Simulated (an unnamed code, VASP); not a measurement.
# AgPAu3: VASP beside the unnamed code

```
CELL_PARAMETERS angstrom
4.73322 0.00000 0.00000
0.00000 4.73322 0.00000
0.00000 0.00000 4.73322
ATOMIC_POSITIONS crystal
Ag 0.00000 0.00000 0.00000
P 0.50000 0.50000 0.50000
Au 0.00000 0.50000 0.50000
Au 0.50000 0.00000 0.50000
Au 0.50000 0.50000 0.00000
```

Change from the starting cell: species swapped into the Mn3SnN type (Pm-3m, No. 221).

Alike in both runs: task relaxation of cell and atoms; functional PBE; k mesh 8 × 8 × 8; occupations gaussian, width 0.1 eV; no spin polarisation.

|  | VASP | unnamed code |
| --- | --- | --- |
| version | VASP 6.6.1 | unnamed code |
| potentials or method | VASP PAW PBE potentials, release 64 (Ag, P, Au) | scalar-relativistic, plane waves, PAW |
| plane-wave cutoff (eV) | 600 | 420 |
| valence electrons in the cell | 49 | 81 |

VASP gave:

* gap on the k mesh at the Fermi level, each at its own relaxed structure (eV): none
* relaxed volume (Å³/atom): 21.08
* relaxed length of the cell vector where the two differ most in proportion (Å): 4.724

Question: Estimate the unnamed code's values.

Answer: gap on the k mesh at the Fermi level, each at its own relaxed structure (eV): none; relaxed volume (Å³/atom): 21.10; relaxed length of the cell vector where the two differ most in proportion (Å): 4.725.

A gap of «none» marks a metal or a gap that the smearing closes. VASP's potentials hold 49 valence electrons a cell and the unnamed code's 81, so a difference there can come from the potentials and not from the codes.

Spin-orbit coupling is off throughout.

Time and hardware:

|  | VASP | unnamed code |
| --- | --- | --- |
| wall time | not given | 26 s |
| run on | 1 core | 1 thread |
| processor | Intel Xeon 8259CL | Arm Neoverse V2 |
| launch command | `mpirun -np 1 vasp_std > vasp.out` | `dft run input.yaml --threads 1 --pin off --max-ram 2048MiB --backend cpu --events-out ev --progress --plain --runs-dir out` |

Each time is that of a single run on a host shared with other jobs, which can slow it. The unnamed code's time covers its whole relaxation, of 3 steps. The unnamed code was a development build. These times show the scale of the cost.
